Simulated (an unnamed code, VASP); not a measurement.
One calculation of As, two programs

```xyz
3
Lattice="4.9347 0.0000 0.0000 -2.4674 4.2736 0.0000 0.0000 0.0000 2.8719" Properties=species:S:1:pos:R:3 pbc="T T T"
As    2.4674    4.2736    0.0000
As    0.0000    2.8491    1.4360
As    2.4674    1.4245    1.4360
```

Alike in both runs: task single point; functional LDA; k mesh 9 × 9 × 13; occupations fermi-dirac, width 0.1 eV; no spin polarisation.

|  | VASP | unnamed code |
| --- | --- | --- |
| version | VASP 6.6.1 | unnamed code |
| potentials or method | VASP PAW LDA potentials, release 64 (As), cutoff 520 eV | plane waves (420 eV) with PAW, scalar-relativistic |
| valence electrons in the cell | 15 | 45 |

```csv
,VASP,unnamed code,unnamed code less VASP
pressure (GPa),-8.0,-8.1,-0.13
"traceless stress, the component that is largest in VASP (GPa)",0.28,0.23,-0.053
```

LDA's correlation is that of Perdew and Zunger in VASP and of Perdew and Wang (1992) in the unnamed code. VASP's potentials hold 15 valence electrons a cell and the unnamed code's 45, so a difference there can come from the potentials and not from the codes.

How long it took:

- unnamed code: 2.8 s of wall time on 2 threads of an Intel Xeon Platinum 8488C (Sapphire Rapids).

Each run was timed once on a shared host, so it is rough. A run may also have computed things that aren't shown. The unnamed code was a development build.
